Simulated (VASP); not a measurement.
Runs of VASP 6.6.1 on CmC. The structure is that of space group F-43m (No. 216), or close to it. The cells are those of the table. 

| level | spin | cell | gap on the mesh (eV) | pressure (GPa) | moment (μB) |
| --- | --- | --- | --- | --- | --- |
| PBE | collinear | a = 4.053 Å, angles 60.0°, 2 atoms | none | (b) | 6.01 |
| PBE | non-collinear, typed start, SOC | a = 3.827 Å, angles 60.0°, 2 atoms | - | (a) | 5.76 |
| PBE | collinear | a = 3.827 Å, angles 60.0°, 2 atoms | none | -0.8 | 6.01 |
| PBEsol | collinear | a = 3.827 Å, angles 60.0°, 2 atoms | none | -5.2 | 6.02 |

Alike in all rows: task single point; potentials or basis VASP PAW PBE potentials, release 64 (Cm, C); k mesh 10 × 10 × 10; cutoff (eV) 520; smearing gaussian 0.05 eV.

Estimate the missing entries.

(a) -2.3; (b) -10.7.

Caveats: the magnetic or orbital state may not be the lowest; spin-orbit coupling is left out, which moves the levels of the heavy elements (at least some runs); the cell stands under tension (at least some runs); the PAW data sets were made with another functional, which shifts forces and pressure a little (at least some runs).

A k mesh can miss the band edges, and rows without SOC leave out spin-orbit coupling on Cm.

A gap of «none» marks levels without a gap at the run's occupations.

Wall times with 2 atoms in the input: PBEsol single point, 45 s; PBE single point (2 runs), 41 to 62 s each; PBE single point with spin-orbit coupling, 17 min. They ran on one MPI rank of Intel Xeon 6975P-C (Granite Rapids). Launch command of the longest: `mpirun -np 1 vasp_ncl > vasp.out`. The times give a sense of scale, and aren't a controlled comparison. The hosts were shared with other jobs, which can slow a run.
